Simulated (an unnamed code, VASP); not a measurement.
# One calculation of InGaN2, two programs

```xyz
4
Lattice="3.3533 0.0000 0.0000 -1.6767 2.9041 0.0000 0.0000 0.0000 5.4766" Properties=species:S:1:pos:R:3 pbc="T T T"
In    0.0000    0.0000    5.4678
Ga    1.6767    0.9680    2.7129
N     1.6767    0.9680    0.7975
N     0.0000    0.0000    3.2981
```

Alike in both runs: task single point; functional r2SCAN; k mesh 6 × 6 × 3; no spin polarisation.

```csv
,VASP,unnamed code
version,VASP 6.6.1,unnamed code
potentials or method,"VASP PAW PBE potentials, release 64 (In_d, Ga_d, N), cutoff 660 eV","plane waves, PAW"
occupations,"methfessel-paxton of order 1, width 0.104 eV","cold, width 0.15 eV"
valence electrons in the cell,36,36
```

VASP gave:

- pressure (GPa): 2.2
- traceless stress, the component that is largest in VASP (GPa): 0.44

**Question.** What did the unnamed code give for the same quantities?

**Answer.** Pressure (GPa): 1.5; traceless stress, the component that is largest in VASP (GPa): 0.43.

VASP's potentials were made for PBE, not for r2SCAN. The unnamed code's warnings: stress scf threshold loose.
